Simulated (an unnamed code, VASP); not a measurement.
**BaTiO3 in VASP and in the unnamed code**

```xyz
5
Lattice="4.1330 0.0000 0.0000 0.0000 4.1330 0.0000 0.0000 0.0000 5.0356" Properties=species:S:1:pos:R:3 pbc="T T T"
Ba    0.0000    0.0000    0.0000
Ti    2.0665    2.0665    2.5178
O     0.0000    2.0665    2.5178
O     2.0665    0.0000    2.5178
O     0.0000    0.0000    2.5178
```

Alike in both runs: task single point; functional r2SCAN; k mesh 6 × 6 × 4; occupations fermi-dirac, width 0.05 eV; no spin polarisation.

```csv
,VASP,unnamed code
version,VASP 6.6.1,unnamed code
potentials or method,"VASP PAW PBE potentials, release 64 (Ba_sv, Ti_sv, O), cutoff 660 eV","plane waves, PAW"
valence electrons in the cell,40,40
```

|  | VASP | unnamed code | unnamed code less VASP |
| --- | --- | --- | --- |
| pressure (GPa) | -3.1 | -4.1 | -1.03 |
| traceless stress, the component that is largest in VASP (GPa) | 1.39 | -0.08 | -1.466 |

VASP's potentials were made for PBE, not for r2SCAN.

Spin-orbit coupling is off throughout.
